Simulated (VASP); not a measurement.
Fe3Pb:

```
CELL_PARAMETERS angstrom
0.00000 3.07237 3.07237
3.07237 0.00000 3.07237
3.07237 3.07237 0.00000
ATOMIC_POSITIONS crystal
Fe 0.25000 0.25000 0.25000
Fe 0.75000 0.75000 0.75000
Fe 0.50000 0.50000 0.50000
Pb 0.00000 0.00000 0.00000
```

```yaml
Program: VASP 6.6.1
Task: relaxation of cell and atoms
Functional: PBE
Potentials_or_basis: VASP PAW PBE potentials, release 64 (Fe, Pb_d)
Cutoff: 600 eV
k_mesh: 12 × 12 × 12
Occupations: gaussian, width 0.1 eV
Spin: no spin polarisation
```

At the start: pressure -10.6 GPa; volume 14.50 Å³/atom.

Problem. Where does the relaxation end?

Solution. Over 4 steps the energy falls by 35.1 meV/atom and the volume is 13.51 Å³/atom (-6.8 %); space group Fm-3m (No. 225, to 0.1 Å) before and after.

Step by step:
```csv
step,energy change (eV),largest force (eV/Å),pressure (GPa),volume (Å³)
1,0.0000,0.0000,-10.61,58.00
2,0.0280,0.0000,15.43,50.31
3,-0.1404,0.0000,-0.14,54.11
4,-0.1404,0.0000,0.01,54.03
```

Final structure:
```cif
data_structure
_symmetry_space_group_name_H-M 'P 1'
_symmetry_Int_Tables_number 1
_cell_length_a 4.2435
_cell_length_b 4.2435
_cell_length_c 4.2435
_cell_angle_alpha 60.000
_cell_angle_beta 60.000
_cell_angle_gamma 60.000
_cell_volume 54.03
loop_
_atom_site_label
_atom_site_type_symbol
_atom_site_fract_x
_atom_site_fract_y
_atom_site_fract_z
_atom_site_occupancy
Fe1 Fe 0.25000 0.25000 0.25000 1
Fe2 Fe 0.75000 0.75000 0.75000 1
Fe3 Fe 0.50000 0.50000 0.50000 1
Pb1 Pb 0.00000 0.00000 0.00000 1
```

Caveat: the run has no spin polarisation.

Cost: the PBE cell relaxation behind this (4 atoms in its input) needed 6 min on one MPI rank of Intel Xeon 6975P-C (Granite Rapids). Command: `mpirun -np 1 vasp_std > vasp.out`. The host was shared with other jobs, which can slow a run.
